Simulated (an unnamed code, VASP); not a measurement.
Two plane-wave programs on Sn3TeW

```xyz
5
Lattice="4.8698 0.0000 0.0000 -2.4349 4.2173 0.0000 0.0000 0.0000 6.7560" Properties=species:S:1:pos:R:3 pbc="T T T"
Sn    2.4349    0.0000    0.0000
Sn   -1.2174    2.1087    0.0000
Sn    1.2174    2.1087    0.0000
Te    0.0000    0.0000    0.0000
W     0.0000    0.0000    3.3780
```

Alike in both runs: task relaxation of cell and atoms; functional PBE; k mesh 6 × 6 × 4; occupations gaussian, width 0.1 eV; no spin polarisation.

|  | VASP | unnamed code |
| --- | --- | --- |
| version | VASP 6.6.1 | unnamed code |
| potentials or method | VASP PAW PBE potentials, release 64 (Sn_d, Te, W_sv), cutoff 600 eV | scalar-relativistic, plane waves, PAW |
| valence electrons in the cell | 62 | 72 |

The unnamed code gave:

- gap on the k mesh at the Fermi level, each at its own relaxed structure (eV): none
- relaxed volume (Å³/atom): 36.02
- relaxed cell length with the largest relative difference (Å): 6.456

**Question.** What did VASP give for the same quantities?

**Answer.** gap on the k mesh at the Fermi level, each at its own relaxed structure (eV): none; relaxed volume (Å³/atom): 35.91; relaxed cell length with the largest relative difference (Å): 6.445.

A gap of «none» marks a metal or a gap that the smearing closes. VASP's potentials hold 62 valence electrons a cell and the unnamed code's 72, so a difference there can come from the potentials and not from the codes.

Spin-orbit coupling is off throughout. Noted on VASP's run: the volume moved by over 15 %.

How long it took:

- unnamed code: 279 s of wall time on 1 thread of an Arm Neoverse N1, started by `dft run input.yaml --threads 1 --pin off --max-ram 2560MiB --backend cpu --events-out ev --progress --plain --runs-dir out`.

Each time is that of a single run on a shared host, so it is rough. The unnamed code's time covers its whole relaxation, of 16 steps. The unnamed code was a development build. These times show the scale of the cost.
